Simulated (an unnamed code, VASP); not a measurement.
One calculation of Si5Ge, two programs

```
Si Ge
1.0
     5.54290    0.00000    0.00000
     0.00000    5.54290    0.00000
     0.00000    0.00000    3.70526
Si Ge
5 1
Direct
  0.76724 0.23276 0.50000
  0.23276 0.76724 0.50000
  0.76724 0.76724 0.50000
  0.23276 0.23276 0.50000
  0.00000 0.00000 0.50000
  0.00000 0.00000 0.00000
```

Alike in both runs: task single point; functional PBE; k mesh 4 × 4 × 6; occupations gaussian, width 0.1 eV; no spin polarisation.

|  | VASP | unnamed code |
| --- | --- | --- |
| version | VASP 6.6.1 | unnamed code |
| potentials or method | VASP PAW PBE potentials, release 64 (Si, Ge_d) | scalar-relativistic, plane waves, PAW |
| plane-wave cutoff (eV) | 520 | 420 |
| valence electrons in the cell | 34 | 34 |

The unnamed code gave:

| Quantity | Value |
| --- | --- |
| gap on the k mesh at the Fermi level (eV) | none |
| rms of the force components (eV/Å) | 6.387 |

Task: Estimate VASP's values.

Result: gap on the k mesh at the Fermi level (eV): none; rms of the force components (eV/Å): 6.334.

Atom by atom the forces differ by 0.053 eV/Å (rms over components). A gap of «none» marks a metal or a gap that the smearing closes. The functional is the same, so the differences come from potentials, cutoffs and numerics.

Cost of the runs:

- unnamed code: 3.9 s of wall time on 1 thread of an Intel Xeon Platinum 8488C (Sapphire Rapids), started by `dft run input.yaml --threads 1 --pin off --max-ram 2560MiB --backend cpu --events-out ev --progress --plain --runs-dir out`.

Each time is that of a single run on a host shared with other jobs, which can slow it. A time includes anything else that the run computed. The unnamed code was a development build.
